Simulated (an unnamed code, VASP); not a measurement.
## W: VASP beside the unnamed code

```
W
1.0
     0.00000    1.98648    1.98648
     1.98648    0.00000    1.98648
     1.98648    1.98648    0.00000
W
1
Direct
  0.00000 0.00000 0.00000
```

Alike in both runs: functional LDA; k mesh 18 × 18 × 18; occupations gaussian, width 0.1 eV; no spin polarisation.

The unnamed code relaxed the structure, and its values are those at the end. VASP's run is a single point on that final structure, the one shown.

```csv
,VASP,unnamed code
version,VASP 6.6.1,unnamed code
potentials or method,"VASP PAW LDA potentials, release 64 (W_sv), cutoff 500 eV","scalar-relativistic, plane waves, PAW"
valence electrons in the cell,14,14
```

The unnamed code gave:

- gap on the k mesh at the Fermi level (eV): none
- pressure (GPa): 0.0

Problem. Which values does VASP return?

Solution. gap on the k mesh at the Fermi level (eV): none; pressure (GPa): 1.8.

LDA's correlation is that of Perdew and Zunger in VASP and of Perdew and Wang (1992) in the unnamed code. A gap of «none» marks a metal or a gap that the smearing closes.

Neither program's run includes spin-orbit coupling.

Cost of the runs:

- unnamed code: 2.7 s of wall time on 2 threads of an Arm Neoverse V1, started by `dft run input.yaml --threads 2 --pin off --max-ram 4096MiB --backend cpu --events-out ev --progress --plain --runs-dir out`.

Each run was timed once on a shared host, so it is rough. The unnamed code's time covers its whole relaxation, of 2 steps. The unnamed code was a development build. These times show the scale of the cost.
